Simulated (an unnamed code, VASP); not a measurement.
# Si2C3 in VASP and in the unnamed code

File INCAR:

```
SYSTEM = Si2C3
  PREC = Accurate
  ENCUT = 600
  EDIFF = 1E-6
  ISMEAR = 0
  SIGMA = 0.1
  LREAL = .False.
  LASPH = .True.
  NELM = 60
  ALGO = Normal
  ISIF = 3
  LWAVE = .False.
  LCHARG = .False.
  GGA = PE
  IBRION = 2
  NSW = 90
  EDIFFG = -0.04
```

File KPOINTS:

```
regular mesh
0
Gamma
  6 6 2
  0 0 0
```

The input POSCAR:

```
Si2C3
1.0
    2.7663867881      0.0000000000      0.0000000000
   -1.3831933940      2.3957612352      0.0000000000
    0.0000000000      0.0000000000     14.0373298574
Si C
4 6
Direct
    0.6666666667      0.3333333333      0.8159082970
    0.6666666667      0.3333333333      0.0000000000
    0.6666666667      0.3333333333      0.1840917030
    0.3333333333      0.6666666667      0.5000000000
    0.6666666667      0.3333333333      0.3242411265
    0.6666666667      0.3333333333      0.6757588735
    0.3333333333      0.6666666667      0.6426177790
    0.3333333333      0.6666666667      0.8733638109
    0.3333333333      0.6666666667      0.1266361891
    0.3333333333      0.6666666667      0.3573822210
```

Input for the unnamed code:

```yaml
crystal:
  lattice:
    - [2.7663867881, 0.0, 0.0]
    - [-1.383193394, 2.3957612352, 0.0]
    - [0.0, 0.0, 14.0373298574]
  atoms:
    - { symbol: Si, position: [0.6666666667, 0.3333333333, 0.815908297] }
    - { symbol: Si, position: [0.6666666667, 0.3333333333, 0.0] }
    - { symbol: Si, position: [0.6666666667, 0.3333333333, 0.184091703] }
    - { symbol: Si, position: [0.3333333333, 0.6666666667, 0.5] }
    - { symbol: C, position: [0.6666666667, 0.3333333333, 0.3242411265] }
    - { symbol: C, position: [0.6666666667, 0.3333333333, 0.6757588735] }
    - { symbol: C, position: [0.3333333333, 0.6666666667, 0.642617779] }
    - { symbol: C, position: [0.3333333333, 0.6666666667, 0.8733638109] }
    - { symbol: C, position: [0.3333333333, 0.6666666667, 0.1266361891] }
    - { symbol: C, position: [0.3333333333, 0.6666666667, 0.357382221] }
basis:
  ecutwfc: 420
kpoints:
  mp_grid: { grid: [6, 6, 2] }
hamiltonian:
  xc: pbe
scf:
  occupations: { method: gaussian, width: 0.1 }
  lower_state_search: "off"
output:
  forces: true
  stress: true
  eigenvalues: true
relax:
  adjacent_minimum: "off"
  f_tol: 0.04
  max_steps: 70
  cell: { stress_tol: 0.4 }
```

Alike in both runs: task relaxation of cell and atoms; functional PBE; k mesh 6 × 6 × 2; occupations gaussian, width 0.1 eV; no spin polarisation.

|  | VASP | unnamed code |
| --- | --- | --- |
| version | VASP 6.6.1 | unnamed code |
| potentials or method | VASP PAW PBE potentials, release 64 (Si, C) | scalar-relativistic, plane waves, PAW |
| plane-wave cutoff (eV) | 600 | 420 |
| valence electrons in the cell | 40 | 40 |

```tsv
	VASP	unnamed code	unnamed code less VASP
gap on the k mesh at the Fermi level, each at its own relaxed structure (eV)	none	none	-
relaxed volume (Å³/atom)	9.25	9.25	0.000
relaxed length of the cell vector where the two differ most in proportion (Å)	13.958	13.959	+0.0011
```

A gap of «none» marks a metal or a gap that the smearing closes.

The k mesh is coarse, so the values compare programs but aren't converged.

Run times:

- unnamed code: 39 s of wall time on 1 thread of an Intel Xeon at 2.7 GHz, started by `dft run input.yaml --threads 1 --pin off --max-ram 2560MiB --backend cpu --events-out ev --progress --plain --runs-dir out`.

Each run was timed once on a shared host, so it is rough. The unnamed code's time covers its whole relaxation, of 7 steps. The unnamed code was a development build. These times show the scale of the cost.
